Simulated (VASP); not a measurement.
# CrSeO in VASP: single point with PBE

Aim: the single point of CrSeO with PBE.

All numbers are computed with VASP 6.6.1; they aren't measurements. Logs are shortened: lines on timing, memory, paths and dates and some standing lists are left out, and cuts for length are marked.

## (1) The cell of the first run

The cell holds a slab with vacuum, 3 atoms: a = 2.918 Å, b = 2.918 Å, c = 29.638 Å, α = 90.00°, β = 90.00°, γ = 120.00°.

## (2) Single point, PBE, non-collinear spin, zero start, spin-orbit coupling

File INCAR:

```
  ALGO = Normal
  DIPOL = 0.5 0.5 0.304
  EDIFF = 1E-6
  ENCUT = 520
  GGA = PE
  GGA_COMPAT = False
  IDIPOL = 3
  ISIF = 2
  ISMEAR = -1
  LASPH = True
  LCHARG = False
  LDIPOL = True
  LMAXMIX = 4
  LORBIT = 11
  LORBMOM = True
  LREAL = False
  LSORBIT = True
  LWAVE = False
  MAGMOM = 0 0 0 0 0 0 0 0 0
  NBANDS = 37
  NELM = 150
  PREC = Accurate
  SIGMA = 0.02
```

File KPOINTS:

```
k-points
0
Gamma
  12 12 1
```

File POSCAR:

```
CrSeO
1.0
    2.9179466030      0.0000000000      0.0000000000
   -1.4589733015      2.5270158851      0.0000000000
    0.0000000000      0.0000000000     29.6375219608
Cr O Se
1 1 1
Direct
    0.3333333333      0.6666666667      0.3118933579
    0.6666666667      0.3333333333      0.3447368702
    0.6666666667      0.3333333333      0.2543771104
```

Potentials or basis: VASP PAW PBE potentials, release 64 (Cr_pv, O, Se).

Launch:

```
$ cat potpaw_PBE.64/Cr_pv/POTCAR potpaw_PBE.64/O/POTCAR potpaw_PBE.64/Se/POTCAR > POTCAR
$ mpirun -np 1 vasp_ncl > vasp.out
```

OUTCAR:

```text
EDIFF = 1E-6
   ENCUT = 520
   GGA = PE
   ISIF = 2
   ISMEAR = -1
   LASPH = True
   LORBIT = 11
   LREAL = False
   LSORBIT = True
   NELM = 150
   PREC = Accurate

 ion  position               nearest neighbor table
   1  0.333  0.667  0.312-   2 1.95   2 1.95   2 1.95   3 2.40   3 2.40   3 2.40
   2  0.667  0.333  0.345-   1 1.95   1 1.95   1 1.95
   3  0.667  0.333  0.254-   1 2.40   1 2.40   1 2.40

  LATTYP: Found a hexagonal cell.
 ALAT       =     2.9179466030
 C/A-ratio  =    10.1569788598

  Lattice vectors:

 A1 = (   2.9179466030,   0.0000000000,   0.0000000000)
 A2 = (  -1.4589733015,   2.5270158851,   0.0000000000)
 A3 = (   0.0000000000,   0.0000000000,  29.6375219608)

Analysis of symmetry for initial positions (statically):
=====================================================================
 Subroutine PRICEL returns:
 Original cell was already a primitive cell.

 Routine SETGRP: Setting up the symmetry group for a
 hexagonal supercell.

 Subroutine GETGRP returns: Found  6 space group operations
 (whereof  6 operations were pure point group operations)
 out of a pool of 24 trial point group operations.

The static configuration has the point symmetry C_3v.

Analysis of symmetry for dynamics (positions and initial velocities):
=====================================================================
 Subroutine PRICEL returns:
 Original cell was already a primitive cell.

 Routine SETGRP: Setting up the symmetry group for a
 hexagonal supercell.

 Subroutine GETGRP returns: Found  6 space group operations
 (whereof  6 operations were pure point group operations)
 out of a pool of 24 trial point group operations.

The dynamic configuration has the point symmetry C_3v.

Analysis of structural, dynamic, and magnetic symmetry:
=====================================================================
 Subroutine PRICEL returns:
 Original cell was already a primitive cell.

 Routine SETGRP: Setting up the symmetry group for a
 hexagonal supercell.

 Subroutine GETGRP returns: Found  6 space group operations
 (whereof  6 operations were pure point group operations)
 out of a pool of 24 trial point group operations.

The overall configuration has the point symmetry C_3v.

 Subroutine INISYM returns: Found  6 space group operations
 (whereof  6 operations are pure point group operations),
 and found     1 'primitive' translations

----------------------------------------------------------------------------------------

                                     Primitive cell

  volume of cell :     218.5381

[... 1115 lines left out ...]
    total drift:                               -0.000000      0.000000      0.001430

  FREE ENERGIE OF THE ION-ELECTRON SYSTEM (eV)
  ---------------------------------------------------
  free  energy   TOTEN  =       -20.7016340926 eV

  energy  without entropy=      -20.6990028969  energy(sigma->0) =      -20.70031849

 vacuum level on the upper side and lower side of the slab         3.499         0.921

 orbital moment (x)

 # of ion     p       d       tot
 ----------------------------------------
  1         0.000  -0.000  -0.000
  2         0.000   0.000   0.000
  3         0.000   0.000   0.000
 ----------------------------------------
            0.000  -0.000  -0.000

 orbital moment (y)

 # of ion     p       d       tot
 ----------------------------------------
  1        -0.000   0.000   0.000
  2         0.000   0.000   0.000
  3         0.000  -0.000  -0.000
 ----------------------------------------
           -0.000   0.000   0.000

 orbital moment (z)

 # of ion     p       d       tot
 ----------------------------------------
  1         0.000   0.000   0.000
  2         0.000   0.000   0.000
  3         0.000  -0.000  -0.000
 ----------------------------------------
            0.000   0.000   0.000

 Spin-Orbit-Coupling matrix elements

 Ion:    1  E_soc:     -0.0212790
 l=   1
     0.0000000    -0.0029836    -0.0029928
    -0.0029836     0.0000000    -0.0029836
    -0.0029928    -0.0029836     0.0000000
 l=   2
     0.0000000    -0.0000706     0.0000000    -0.0000706    -0.0005093
    -0.0000706     0.0000000    -0.0003939    -0.0001001    -0.0000706
     0.0000000    -0.0003939     0.0000000    -0.0003939     0.0000000
    -0.0000706    -0.0001001    -0.0003939     0.0000000    -0.0000706
    -0.0005093    -0.0000706     0.0000000    -0.0000706     0.0000000
 l=   3
     0.0000000     0.0000000     0.0000000     0.0000000     0.0000000     0.0000000     0.0000000
     0.0000000     0.0000000     0.0000000     0.0000000     0.0000000     0.0000000     0.0000000
     0.0000000     0.0000000     0.0000000     0.0000000     0.0000000     0.0000000     0.0000000
     0.0000000     0.0000000     0.0000000     0.0000000     0.0000000     0.0000000     0.0000000
[... 29 lines left out ...]
 l=   2
     0.0000000    -0.0000016     0.0000000    -0.0000016    -0.0000153
    -0.0000016     0.0000000    -0.0000042     0.0000070    -0.0000016
     0.0000000    -0.0000042     0.0000000    -0.0000042     0.0000000
    -0.0000016     0.0000070    -0.0000042     0.0000000    -0.0000016
    -0.0000153    -0.0000016     0.0000000    -0.0000016     0.0000000
 l=   3
     0.0000000     0.0000000     0.0000000     0.0000000     0.0000000     0.0000000     0.0000000
     0.0000000     0.0000000     0.0000000     0.0000000     0.0000000     0.0000000     0.0000000
     0.0000000     0.0000000     0.0000000     0.0000000     0.0000000     0.0000000     0.0000000
     0.0000000     0.0000000     0.0000000     0.0000000     0.0000000     0.0000000     0.0000000
     0.0000000     0.0000000     0.0000000     0.0000000     0.0000000     0.0000000     0.0000000
     0.0000000     0.0000000     0.0000000     0.0000000     0.0000000     0.0000000     0.0000000
     0.0000000     0.0000000     0.0000000     0.0000000     0.0000000     0.0000000     0.0000000

 total charge

# of ion       s       p       d       tot
------------------------------------------
    1        0.319   6.377   4.243  10.939
    2        1.581   3.366   0.000   4.948
    3        1.500   2.320   0.084   3.904
--------------------------------------------------
tot          3.400  12.063   4.327  19.790

 magnetization (x)

# of ion       s       p       d       tot
------------------------------------------
    1       -0.000   0.000   0.000  -0.000
    2        0.000   0.000   0.000   0.000
    3       -0.000   0.000   0.000  -0.000
--------------------------------------------------
tot         -0.000   0.000   0.000  -0.000

 magnetization (y)

# of ion       s       p       d       tot
------------------------------------------
    1        0.000   0.000   0.000   0.000
    2        0.000   0.000   0.000   0.000
    3        0.000   0.000   0.000   0.000
--------------------------------------------------
tot          0.000   0.000   0.000   0.000

 magnetization (z)

# of ion       s       p       d       tot
------------------------------------------
    1        0.000   0.000  -0.000  -0.000
    2       -0.000   0.000   0.000  -0.000
    3       -0.000  -0.000   0.000  -0.000
--------------------------------------------------
tot          0.000  -0.000  -0.000  -0.000
```

OSZICAR:

```text
N       E                     dE             d eps       ncg     rms          rms(c)
DAV:   1     0.202900389762E+03    0.20290E+03   -0.11120E+04  2790   0.997E+02
DAV:   2     0.372529899654E+01   -0.19918E+03   -0.18575E+03  2842   0.268E+02
DAV:   3    -0.250624118977E+02   -0.28788E+02   -0.28025E+02  2910   0.970E+01
[... 20 lines left out ...]
DAV:  24    -0.207016245291E+02   -0.48682E-05   -0.10181E-07  1788   0.199E-03    0.102E-03
DAV:  25    -0.207016298660E+02   -0.53369E-05   -0.20007E-07  1780   0.205E-03    0.419E-04
DAV:  26    -0.207016315941E+02   -0.17281E-05   -0.32761E-08  1618   0.115E-03    0.659E-04
DAV:  27    -0.207016335212E+02   -0.19270E-05   -0.57568E-08  1711   0.116E-03    0.236E-04
DAV:  28    -0.207016340926E+02   -0.57147E-06   -0.22857E-08  1524   0.706E-04
   1 F= -.20701634E+02 E0= -.20700318E+02  d E =-.263120E-02  mag=     0.0000     0.0000    -0.0000
```

stdout:

```text
POSCAR found type information on POSCAR CrO Se
 POSCAR found :  3 types and       3 ions
 scaLAPACK will be used
 LDA part: xc-table for (Slater+PW92), standard interpolation
 POSCAR, INCAR and KPOINTS ok, starting setup
 FFT: planning ... GRIDC
 FFT: planning ... GRID_SOFT
 FFT: planning ... GRID
 WAVECAR not read
 entering main loop
```

Wall time 9.4 min (1 thread of Intel Xeon Platinum 8559C (Emerald Rapids), shared host); peak memory 1.1 GiB.

Results:

- Free energy: -20.7016 eV
- Largest force: 0.418 eV/Å
- Net moment: 0.00 μB per cell
- Valence electrons inside the program's atomic spheres: Cr 10.94; O 4.95; Se 3.90

Forces in eV/Å, atoms in the order of the input:
```
Cr   0.000  0.000  0.087
O    0.000  0.000  0.330
Se   0.000  0.000 -0.418
```

Moments on the atoms (μB; x, y, z):
```
Cr  0.00 0.00 0.00
O   0.00 0.00 0.00
Se  0.00 0.00 0.00
```
